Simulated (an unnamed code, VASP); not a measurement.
Two plane-wave programs on Bi

Contents of INCAR:

```
ALGO = Normal ; EDIFF = 1E-7
EDIFFG = -0.005 ; ENCUT = 600
GGA = PE ; IBRION = 2
ISIF = 3 ; ISMEAR = -1
LASPH = T ; LCHARG = F
LREAL = F ; LWAVE = F
NELM = 100 ; NSW = 60
PREC = Accurate ; SIGMA = 0.05
```

KPOINTS

```
k-points
0
Gamma
  11 11 11
```

The input POSCAR:

```
Bi
1.0
    0.0000000000      3.4199518934      3.4199518934
    3.4199518934      0.0000000000      3.4199518934
    3.4199518934      3.4199518934      0.0000000000
Bi
2
Direct
   -0.1250000000     -0.1250000000     -0.1250000000
    0.1250000000      0.1250000000      0.1250000000
```

Input for the unnamed code:

```yaml
crystal:
  lattice:
    - [0.0, 3.4199518934, 3.4199518934]
    - [3.4199518934, 0.0, 3.4199518934]
    - [3.4199518934, 3.4199518934, 0.0]
  atoms:
    - { symbol: Bi, position: [-0.125, -0.125, -0.125] }
    - { symbol: Bi, position: [0.125, 0.125, 0.125] }
kpoints:
  mp_grid: { grid: [11, 11, 11] }
scf:
  occupations: { method: fermi_dirac, width: 0.05 }
hamiltonian:
  xc: pbe
  pseudopotentials: { kind: paw }
output:
  forces: true
  stress: true
  write_density: true
  write_potential: true
  elf: true
  volumetric_format: npy
relax:
  f_tol: 0.005
  max_steps: 40
  cell: {}
```

Alike in both runs: task relaxation of cell and atoms; functional PBE; k mesh 11 × 11 × 11; occupations fermi-dirac, width 0.05 eV; no spin polarisation.

|  | VASP | unnamed code |
| --- | --- | --- |
| version | VASP 6.6.1 | unnamed code |
| potentials or method | VASP PAW PBE potentials, release 64 (Bi_d) | PAW with the unnamed code's default frozen-core files, scalar-relativistic |
| plane-wave cutoff (eV) | 600 | 420 |
| valence electrons in the cell | 30 | 30 |

The unnamed code gave:

* relaxed volume (Å³/atom): 48.40
* relaxed length of the cell vector where the two differ most in proportion (Å): 5.154

Task: Estimate VASP's values.

Result: Relaxed volume (Å³/atom): 48.31; relaxed length of the cell vector where the two differ most in proportion (Å): 5.151.

Spin-orbit coupling is off throughout. Noted on VASP's run: the volume moved by over 15 %.

Cost of the runs:

- unnamed code: 21 s of wall time on 1 thread of an Intel Xeon Platinum 8259CL (Skylake/Cascade Lake), started by `dft run input.yaml --threads 1 --pin off --max-ram 3072MiB --backend cpu --events-out ev --progress --plain --runs-dir out`.

Each run was timed once on a shared host, so it is rough. The unnamed code's time covers its whole relaxation, of 5 steps. The unnamed code was a development build.
